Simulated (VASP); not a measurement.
CO2:

```xyz
6
Lattice="4.2758 0.0000 0.0000 0.0000 4.2758 0.0000 0.0000 0.0000 4.7272" Properties=species:S:1:pos:R:3 pbc="T T T"
C     2.1379    2.1379    2.3636
C     0.0000    0.0000    0.0000
O     1.3173    2.9585    2.3636
O     2.9585    1.3173    2.3636
O     0.8206    0.8206    0.0000
O     3.4552    3.4552    0.0000
```

```yaml
Program: VASP 6.6.1
Task: relaxation of cell and atoms
Functional: r2SCAN
Potentials_or_basis: VASP PAW PBE potentials, release 64 (C, O)
Cutoff: 600 eV
k_mesh: 6 × 6 × 6
Occupations: gaussian, width 0.02 eV
Spin: no spin polarisation
```

At the start: pressure 1.7 GPa; volume 14.40 Å³/atom.

Problem. Where does the relaxation end?

Solution. Over 12 steps the energy falls by 2.3 meV/atom and the volume is 13.87 Å³/atom (-3.7 %); space group P4_2/mnm (No. 136, to 0.1 Å) before and after.

The path:
| step | energy change (eV) | largest force (eV/Å) | pressure (GPa) | volume (Å³) |
| --- | --- | --- | --- | --- |
| 1 | 0.0000 | 0.7368 | 1.74 | 86.42 |
| 2 | 0.3655 | 4.0473 | -12.08 | 88.39 |
| 3 | -0.0092 | 0.0191 | -0.40 | 86.68 |
| 4 | -0.0092 | 0.0172 | -0.30 | 86.66 |
| 5 | -0.0092 | 0.0288 | -0.26 | 86.66 |
| 6 | -0.0098 | 0.0286 | -0.25 | 86.40 |
| 7 | -0.0113 | 0.0269 | -0.18 | 85.62 |
| 8 | -0.0132 | 0.0252 | -0.03 | 84.08 |
| 9 | -0.0118 | 0.0290 | 0.37 | 81.06 |
| 10 | -0.0135 | 0.0325 | 0.08 | 83.21 |
| 11 | -0.0055 | 0.6513 | -1.92 | 83.22 |
| 12 | -0.0136 | 0.0009 | -0.01 | 83.21 |

Final structure:
```xyz
6
Lattice="4.2382 0.0000 0.0000 0.0000 4.2382 0.0000 0.0000 0.0000 4.6325" Properties=species:S:1:pos:R:3 pbc="T T T"
C     2.1191    2.1191    2.3162
C     0.0000    0.0000    0.0000
O     1.2941    2.9442    2.3162
O     2.9442    1.2941    2.3162
O     0.8250    0.8250    0.0000
O     3.4132    3.4132    0.0000
```

Caveat: the PAW data sets were made with another functional, which shifts forces and pressure a little.

Cost: the r2SCAN cell relaxation behind this (6 atoms in its input) took 14 min of wall time on one MPI rank of Intel Xeon 6975P-C (Granite Rapids). The command was `mpirun -np 1 vasp_std > vasp.out`. The host was shared with other jobs, which can slow a run.
